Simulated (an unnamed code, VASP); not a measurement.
## One calculation of P, two programs

```
CELL_PARAMETERS angstrom
0.00000 1.90663 1.90663
1.90663 0.00000 1.90663
1.90663 1.90663 0.00000
ATOMIC_POSITIONS crystal
P 0.00000 0.00000 0.00000
```

Alike in both runs: functional LDA; k mesh 14 × 14 × 14; occupations fermi-dirac, width 0.1 eV; no spin polarisation.

The unnamed code relaxed the structure, and its values are those at the end. VASP's run is a single point on that final structure, the one shown.

|  | VASP | unnamed code |
| --- | --- | --- |
| version | VASP 6.6.1 | unnamed code |
| potentials or method | VASP PAW LDA potentials, release 64 (P) | plane waves (420 eV) with PAW, scalar-relativistic |
| plane-wave cutoff (eV) | 520 | 420 |
| valence electrons in the cell | 5 | 5 |

|  | VASP | unnamed code | unnamed code less VASP |
| --- | --- | --- | --- |
| pressure (GPa) | -0.1 | 0.0 | +0.08 |

The unnamed code warns that its potentials were made for another functional, while VASP's fit it. LDA's correlation is that of Perdew and Zunger in VASP and of Perdew and Wang (1992) in the unnamed code.
